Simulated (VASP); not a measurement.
# Ga31AgN32 (a cell with a defect) in VASP: single point with r2SCAN

Aim: the single point of Ga31AgN32 (a cell with a defect) with r2SCAN.

Everything below comes from runs of VASP 6.6.1. Logs are shortened: lines on timing, memory, paths and dates and some standing lists are left out, and cuts for length are marked.

**1. The cell of the first run**

The cell holds a defect, 64 atoms: a = 8.996 Å, b = 8.996 Å, c = 8.996 Å, α = 90.00°, β = 90.00°, γ = 90.00°.

**2. Single point, r2SCAN**

File POSCAR:

```
Ga31AgN32
1.0
    8.9962420000      0.0000000000      0.0000000000
    0.0000000000      8.9962420000      0.0000000000
    0.0000000000      0.0000000000      8.9962420000
Ga Ag N
31 1 32
Direct
    0.9996010000      0.9999810000      0.0000510000
    0.9998650000      0.0002120000      0.5011010000
    0.9998070000      0.5007450000      0.0000860000
    0.9995070000      0.4999960000      0.5002100000
    0.5004320000      0.0002410000      0.0000940000
    0.4996280000      0.9999610000      0.5001920000
    0.4996440000      0.5000080000      0.0001670000
    0.2491060000      0.2494130000      0.9994300000
    0.2481670000      0.2486650000      0.4993320000
    0.2491680000      0.7504130000      0.0004610000
    0.2492130000      0.7506610000      0.5011060000
    0.7500110000      0.2495190000      0.0004780000
    0.7504480000      0.2496240000      0.5011740000
    0.7504060000      0.7507240000      0.9995080000
    0.7507480000      0.7510540000      0.5020680000
    0.2493310000      0.9999820000      0.2500540000
    0.2495420000      0.9999900000      0.7498400000
    0.2467320000      0.4984140000      0.2468260000
    0.2487450000      0.5016230000      0.7520890000
    0.7495660000      0.9998320000      0.2501650000
    0.7502360000      0.9996820000      0.7505430000
    0.7512690000      0.5013010000      0.2485360000
    0.7515520000      0.5013250000      0.7527030000
    0.9994690000      0.2495550000      0.2500530000
    0.9997050000      0.2498790000      0.7499520000
    0.9995220000      0.7500280000      0.2501390000
    0.9992590000      0.7505370000      0.7505830000
    0.4981690000      0.2474530000      0.2470310000
    0.5012170000      0.2492150000      0.7519740000
    0.5008440000      0.7514060000      0.2486120000
    0.5010430000      0.7518110000      0.7526460000
    0.5015540000      0.5019250000      0.5002040000
    0.1244830000      0.1248170000      0.1250500000
    0.1237100000      0.1240950000      0.6254480000
    0.1228110000      0.6257680000      0.1235710000
    0.1245140000      0.6251460000      0.6252780000
    0.6252990000      0.1233240000      0.1237070000
    0.6248180000      0.1249220000      0.6253200000
    0.6250660000      0.6253760000      0.1245210000
    0.6380920000      0.6382420000      0.6404860000
    0.3739030000      0.3742660000      0.1238300000
    0.3630980000      0.3636840000      0.6362300000
    0.3740850000      0.8765950000      0.1240170000
    0.3748300000      0.8750100000      0.6253720000
    0.8762170000      0.3744060000      0.1239940000
    0.8747700000      0.3751390000      0.6255000000
    0.8749460000      0.8753490000      0.1254150000
    0.8768370000      0.8771720000      0.6256760000
    0.3743050000      0.1245580000      0.3748290000
    0.3741950000      0.1238250000      0.8760100000
    0.3616520000      0.6346320000      0.3607220000
    0.3745070000      0.6257090000      0.8761420000
    0.8755710000      0.1239850000      0.3748540000
    0.8750680000      0.1251910000      0.8752260000
    0.8747420000      0.6252870000      0.3752940000
    0.8773490000      0.6257610000      0.8776620000
    0.1239790000      0.3746240000      0.3747440000
    0.1234630000      0.3745940000      0.8761410000
    0.1237130000      0.8760190000      0.3747830000
    0.1248290000      0.8754030000      0.8751630000
    0.6345910000      0.3623480000      0.3609620000
    0.6252960000      0.3748560000      0.8761310000
    0.6248330000      0.8750260000      0.3753320000
    0.6254410000      0.8777110000      0.8776160000
```

File INCAR.step1:

```
ALGO = Normal
EDIFF = 1E-5
ENCUT = 580
GGA = PE
GGA_COMPAT = False
ISMEAR = -1
ISYM = 0
LASPH = True
LCHARG = False
LREAL = Auto
LWAVE = True
NBANDS = 325
NCORE = 4
NELM = 120
PREC = Accurate
SIGMA = 0.05
```

File INCAR.step2:

```
ALGO = Normal
EDIFF = 1E-6
ENCUT = 580
GGA_COMPAT = False
ISIF = 2
ISMEAR = -1
ISTART = 1
ISYM = 0
LASPH = True
LCHARG = False
LMIXTAU = True
LREAL = Auto
LWAVE = False
METAGGA = R2SCAN
NBANDS = 325
NCORE = 4
NELM = 120
PREC = Accurate
SIGMA = 0.05
```

File KPOINTS:

```
Automatic mesh
0
Gamma
  1 1 1
  0.25 0.25 0.25
```

Potentials or basis: VASP PAW PBE potentials, release 64 (Ga_d, Ag, N).

The run is started by

```sh
cat potpaw_PBE.64/Ga_d/POTCAR potpaw_PBE.64/Ag/POTCAR potpaw_PBE.64/N/POTCAR > POTCAR
cp INCAR.step1 INCAR
mpirun -np 4 vasp_std > vasp.out
cp INCAR.step2 INCAR
mpirun -np 4 vasp_std > vasp.out
```

OUTCAR:

```text
EDIFF = 1E-6
   ENCUT = 580
   ISIF = 2
   ISMEAR = -1
   ISTART = 1
   ISYM = 0
   LASPH = True
   LREAL = Auto
   METAGGA = R2SCAN
   NELM = 120
   PREC = Accurate

 ion  position               nearest neighbor table
   1  1.000  1.000  0.000-  54 1.95  47 1.95  60 1.95  33 1.95
   2  1.000  0.000  0.501-  48 1.93  34 1.93  53 1.94  59 1.94
   3  1.000  0.501  0.000-  56 1.92  35 1.93  58 1.94  45 1.94
   4  1.000  0.500  0.500-  46 1.95  55 1.95  36 1.95  57 1.95
   5  0.500  0.000  0.000-  64 1.92  37 1.93  50 1.94  43 1.94
   6  0.500  1.000  0.500-  44 1.95  63 1.95  38 1.95  49 1.95
   7  0.500  0.500  0.000-  62 1.95  52 1.95  39 1.95  41 1.95
   8  0.249  0.249  0.999-  41 1.94  50 1.94  58 1.94  33 1.95
   9  0.248  0.249  0.499-  42 1.91  57 1.95  49 1.95  34 1.95  32 3.22
  10  0.249  0.750  0.000-  35 1.94  52 1.94  60 1.95  43 1.95
  11  0.249  0.751  0.501-  51 1.93  44 1.94  36 1.94  59 1.96  32 3.19
  12  0.750  0.250  0.000-  37 1.94  62 1.94  45 1.95  54 1.95
  13  0.750  0.250  0.501-  61 1.93  46 1.94  38 1.95  53 1.96  32 3.19
  14  0.750  0.751  1.000-  56 1.94  64 1.94  47 1.95  39 1.95
  15  0.751  0.751  0.502-  40 1.90  48 1.95  55 1.96  63 1.96  32 3.17
  16  0.249  1.000  0.250-  43 1.94  59 1.94  49 1.94  33 1.95
  17  0.250  1.000  0.750-  34 1.94  60 1.95  50 1.95  44 1.95
  18  0.247  0.498  0.247-  51 1.90  41 1.94  57 1.95  35 1.95  32 3.23
  19  0.249  0.502  0.752-  42 1.92  52 1.94  36 1.95  58 1.95  32 3.21
  20  0.750  1.000  0.250-  37 1.94  47 1.95  63 1.95  53 1.95
  21  0.750  1.000  0.751-  64 1.94  48 1.94  54 1.95  38 1.95
  22  0.751  0.501  0.249-  61 1.92  55 1.94  39 1.94  45 1.96  32 3.19
  23  0.752  0.501  0.753-  40 1.89  56 1.95  62 1.95  46 1.96  32 3.20
  24  0.999  0.250  0.250-  45 1.94  57 1.94  53 1.94  33 1.95
  25  1.000  0.250  0.750-  34 1.94  54 1.95  46 1.95  58 1.95
  26  1.000  0.750  0.250-  35 1.94  47 1.95  55 1.95  59 1.95
  27  0.999  0.751  0.751-  56 1.94  48 1.94  60 1.95  36 1.95
  28  0.498  0.247  0.247-  61 1.90  41 1.94  49 1.95  37 1.95  32 3.23
  29  0.501  0.249  0.752-  42 1.92  62 1.94  38 1.95  50 1.96  32 3.21
  30  0.501  0.751  0.249-  51 1.92  63 1.94  39 1.94  43 1.96  32 3.19
  31  0.501  0.752  0.753-  40 1.89  64 1.95  52 1.95  44 1.96  32 3.20
  32  0.502  0.502  0.500-  61 2.14  51 2.14  42 2.14  40 2.15  15 3.17  30 3.19  11 3.19  13 3.19
                            22 3.19  31 3.20  23 3.20  29 3.21  19 3.21   9 3.22  28 3.23  18 3.23
  33  0.124  0.125  0.125-  16 1.95   1 1.95  24 1.95   8 1.95
  34  0.124  0.124  0.625-   2 1.93  25 1.94  17 1.94   9 1.95
  35  0.123  0.626  0.124-   3 1.93  10 1.94  26 1.94  18 1.95
  36  0.125  0.625  0.625-  11 1.94  19 1.95   4 1.95  27 1.95
  37  0.625  0.123  0.124-   5 1.93  12 1.94  20 1.94  28 1.95
  38  0.625  0.125  0.625-  13 1.95  29 1.95   6 1.95  21 1.95
[... 24 lines left out ...]
  63  0.625  0.875  0.375-  30 1.94  20 1.95   6 1.95  15 1.96
  64  0.625  0.878  0.878-   5 1.92  21 1.94  14 1.94  31 1.95

IMPORTANT INFORMATION: All symmetrisations will be switched off!
NOSYMM: (Re-)initialisation of all symmetry stuff for point group C_1.

----------------------------------------------------------------------------------------

                                     Primitive cell

  volume of cell :     728.0872

  direct lattice vectors                    reciprocal lattice vectors
     8.996242000  0.000000000  0.000000000     0.111157526  0.000000000  0.000000000
     0.000000000  8.996242000  0.000000000     0.000000000  0.111157526  0.000000000
     0.000000000  0.000000000  8.996242000     0.000000000  0.000000000  0.111157526

  length of vectors
     8.996242000  8.996242000  8.996242000     0.111157526  0.111157526  0.111157526

  position of ions in fractional coordinates (direct lattice)
     0.999601000  0.999981000  0.000051000
     0.999865000  0.000212000  0.501101000
     0.999807000  0.500745000  0.000086000
     0.999507000  0.499996000  0.500210000
     0.500432000  0.000241000  0.000094000
     0.499628000  0.999961000  0.500192000
[... 56 lines left out ...]
     0.624833000  0.875026000  0.375332000
     0.625441000  0.877711000  0.877616000

  ion indices of the primitive-cell ions
   primitive index   ion index
                 1           1
[... 78 lines left out ...]

  Length of vectors
     0.111157526  0.111157526  0.111157526

  Shift w.r.t. Gamma in fractional coordinates (k-lattice)
     0.250000000  0.250000000  0.250000000

 Subroutine IBZKPT returns following result:
 ===========================================

 Found      4 irreducible k-points:

 Following reciprocal coordinates:
            Coordinates               Weight
  0.250000  0.250000  0.250000      2.000000
 -0.250000  0.250000  0.250000      2.000000
 -0.250000 -0.250000  0.250000      2.000000
  0.250000 -0.250000  0.250000      2.000000
   k-points           NKPTS =      4   k-points in BZ     NKDIM =      4   number of bands    NBANDS=    325
   number of dos      NEDOS =    301   number of ions     NIONS =     64
   total plane-waves  NPLWV = 373248
   dimension x,y,z NGX =    72 NGY =   72 NGZ =   72
   dimension x,y,z NGXF=   144 NGYF=  144 NGZF=  144
   ions per type =              31   1  32
   NGX,Y,Z   is equivalent  to a cutoff of  13.31, 13.31, 13.31 a.u.
   NGXF,Y,Z  is equivalent  to a cutoff of  26.61, 26.61, 26.61 a.u.
 SYSTEM =  unknown system
   PREC   = accura    normal or accurate (medium, high low for compatibility)
   ISTART =      1    job   : 0-new  1-cont  2-samecut
   ICHARG =      0    charge: 1-file 2-atom 10-const
   ISPIN  =      1    spin polarized calculation?
   LNONCOLLINEAR =      F non collinear calculations
   LSORBIT =      F    spin-orbit coupling
   LASPH  =      T    aspherical Exc in radial PAW
   ENCUT  =  580.0 eV  42.63 Ry    6.53 a.u.  17.67 17.67 17.67*2*pi/ulx,y,z
   NELM   =    120;   NELMIN=  2; NELMDL=  0     # of ELM steps
   EDIFF  = 0.1E-05   stopping-criterion for ELM
   LREAL  =      T    real-space projection
   EDIFFG = 0.1E-04   stopping-criterion for IOM
   NSW    =      0    number of steps for IOM
   IBRION =     -1    ionic relax: 0-MD 1-quasi-New 2-CG
   NFREE  =      0    steps in history (QN), initial steepest desc. (CG)
   ISIF   =      2    stress and relaxation
   ISYM   =      0    0-nonsym 1-usesym 2-fastsym
   POTIM  = 0.5000    time-step for ionic-motion
   TEBEG  =    0.0;   TEEND  =   0.0 temperature during run
   PSTRESS=    0.0 pullay stress
   NELECT =     574.0000    total number of electrons
   NUPDOWN=      -1.0000    fix difference up-down
   EMIN   =  10.00;   EMAX   =-10.00  energy-range for DOS
   EFERMI =   0.00;   METHOD = LEGACY
   ISMEAR =    -1;   SIGMA  =   0.05  broadening in eV -4-tet -1-fermi 0-gaus
   EFERMI_NEDOS =   21; number of points for ismear=-14 and -15
   IALGO  =     38    algorithm
   IMIX   =      4    mixing-type and parameters
     AMIX     =   0.40;   BMIX     =  1.00
     AMIX_MAG =   1.60;   BMIX_MAG =  1.00
  volume/ion in A,a.u.               =      11.38        76.77
  Fermi-wavevector in a.u.,A,eV,Ry     =   1.512345  2.857918 31.119092  2.287189
  Thomas-Fermi vector in A             =   2.622282
   LORBIT       =      0    0 simple, 1 ext, 2 COOP (PROOUT), +10 PAW based schemes
   METAGGA = R2SCAN    functional components
   LHFCALC =     F    Hartree Fock is set to
   AEXX    =    0.0000 exact exchange contribution
   IVDW    =     0    specifies the selected vdW correction
   LEPSILON=     F    determine dielectric tensor
   LRPA    =     F    only Hartree local field effects (RPA)
 non-spin polarized calculation
  energy-cutoff  :      580.00
  volume of cell :      728.09
 maximum number of plane-waves:     23078
 NGX is ok and might be reduce to    70
   NGX = 35   NGY = 35   NGZ = 35

 number of electron     574.0000107 magnetization

 Free energy of the ion-electron system (eV)
  ---------------------------------------------------
  ext. energy  EPLUGINS =         0.00000000
  ---------------------------------------------------
  free energy    TOTEN  =      -704.41687356 eV

  energy without entropy =     -704.27933144  energy(sigma->0) =     -704.34810250

 E-fermi :   5.5984     XC(G=0): -12.6852

 val. band max:        5.5821743014   @ k =   0.2500  -0.2500   0.2500
 cond. band min:       5.6013732506   @ k =   0.2500   0.2500   0.2500
 fundamental gap:      0.0191989492
 Fermi energy:         5.5983754388

 k-point     1 :       0.2500    0.2500    0.2500
  band No.  band energies     occupation
      1     -11.5063      2.00000
      2     -11.1447      2.00000
      3     -11.1423      2.00000
      4     -11.1085      2.00000
      5     -10.9041      2.00000
      6     -10.9037      2.00000
[... 1197 lines left out ...]
    298      10.5665      0.00000
    299      10.5739      0.00000
 [bands above 299 left out]

------------------------ aborting loop because EDIFF is reached ----------------------------------------

  FORCE on cell =-STRESS in cart. coord.  units (eV):
  Direction    XX          YY          ZZ          XY          YZ          ZX
  --------------------------------------------------------------------------------------
  -------------------------------------------------------------------------------------
  Total       12.6113368     12.4671296     13.4159158      0.6660113      0.8299079      0.8316758
  in kB       27.7516186     27.4342865     29.5221185      1.4655774      1.8262369      1.8301271
  external PRESSURE =      28.2360079 kB  Pullay stress =       0.0000000 kB

 VOLUME and BASIS-vectors are now :
 -----------------------------------------------------------------------------
  energy-cutoff  :      580.00
  volume of cell :      728.09
      direct lattice vectors                 reciprocal lattice vectors
     8.996242000  0.000000000  0.000000000     0.111157526  0.000000000  0.000000000
     0.000000000  8.996242000  0.000000000     0.000000000  0.111157526  0.000000000
     0.000000000  0.000000000  8.996242000     0.000000000  0.000000000  0.111157526

 POSITION                                       TOTAL-FORCE (eV/Angst)
 -----------------------------------------------------------------------------------
      8.99265      8.99607      0.00046         0.030912      0.021732      0.030310
      8.99503      0.00191      4.50803         0.031939      0.028552     -0.223119
      8.99451      4.50482      0.00077         0.036442     -0.203421      0.050204
      8.99181      4.49809      4.50001         0.049295     -0.007053     -0.017366
      4.50201      0.00217      0.00085        -0.210194      0.032417      0.046598
      4.49477      8.99589      4.49985        -0.005311      0.040903     -0.014509
[... 56 lines left out ...]
      5.62115      7.87195      3.37658         0.026935     -0.051489      0.073421
      5.62662      7.89610      7.89525         0.075749     -0.102825     -0.103717
 -----------------------------------------------------------------------------------
    total drift:                                0.027298      0.028983      0.028003

  FREE ENERGIE OF THE ION-ELECTRON SYSTEM (eV)
  ---------------------------------------------------
  free  energy   TOTEN  =      -704.4168735623 eV

  energy  without entropy=     -704.2793314436  energy(sigma->0) =     -704.34810250
```

Run time: 88 min. Hardware: 4 MPI ranks of AMD EPYC, shared host; peak memory 0.42 GiB.

What came out:

```
Free energy            : -704.4169 eV
Pressure               : 2.8 GPa
Largest force          : 0.331 eV/Å
Band gap on the k mesh : 0.01 eV
```

Forces on the atoms (eV/Å):
```
Ga   0.031  0.022  0.030
Ga   0.032  0.029 -0.223
Ga   0.036 -0.203  0.050
Ga   0.049 -0.007 -0.017
Ga  -0.210  0.032  0.047
Ga  -0.005  0.041 -0.015
Ga  -0.010 -0.009  0.043
Ga  -0.025 -0.024 -0.039
Ga   0.026  0.025 -0.026
Ga   0.033  0.065  0.038
Ga  -0.055 -0.011 -0.168
Ga   0.060  0.035  0.035
Ga  -0.017 -0.059 -0.162
Ga  -0.008  0.000  0.137
Ga   0.115  0.123 -0.256
Ga  -0.026 -0.055 -0.016
Ga   0.031  0.035  0.061
Ga   0.030 -0.015  0.039
Ga  -0.043 -0.140 -0.041
Ga   0.070  0.042  0.036
Ga  -0.007  0.124 -0.011
Ga  -0.026 -0.139 -0.035
Ga   0.129 -0.284  0.113
Ga  -0.047 -0.024 -0.020
Ga   0.038  0.032  0.060
Ga   0.042  0.074  0.036
Ga   0.132 -0.002 -0.016
Ga  -0.016  0.022  0.043
Ga  -0.143 -0.042 -0.039
Ga  -0.136 -0.018 -0.040
Ga  -0.283  0.132  0.107
Ag  -0.060 -0.047 -0.026
N    0.001  0.005 -0.007
N   -0.027 -0.031  0.022
N   -0.014  0.003 -0.019
N   -0.048  0.034  0.046
N    0.012 -0.019 -0.021
N    0.031 -0.043  0.035
N    0.034  0.038 -0.056
N    0.059  0.067 -0.028
N    0.004  0.006 -0.012
N   -0.076 -0.085  0.245
N    0.070  0.005 -0.045
N    0.074 -0.049  0.037
N    0.007  0.066 -0.046
N   -0.051  0.076  0.033
N   -0.027 -0.026 -0.028
N   -0.087 -0.084  0.078
N    0.005 -0.005  0.008
N    0.064 -0.046  0.014
N   -0.007  0.327  0.038
N    0.073  0.028 -0.049
N    0.015 -0.043  0.067
N   -0.026 -0.027 -0.022
N   -0.048  0.026  0.075
N   -0.104  0.076 -0.107
N   -0.005  0.002  0.012
N   -0.044  0.055  0.009
N   -0.044  0.013  0.075
N   -0.029 -0.020 -0.018
N    0.319 -0.020  0.016
N    0.033  0.072 -0.049
N    0.027 -0.051  0.073
N    0.076 -0.103 -0.104
```

Stress tensor (GPa, compression positive):
```
2.78 0.15 0.18
0.15 2.74 0.18
0.18 0.18 2.95
```

Caveat: the smearing spreads over this small gap; the PAW data sets were made with another functional, which shifts forces and pressure a little.
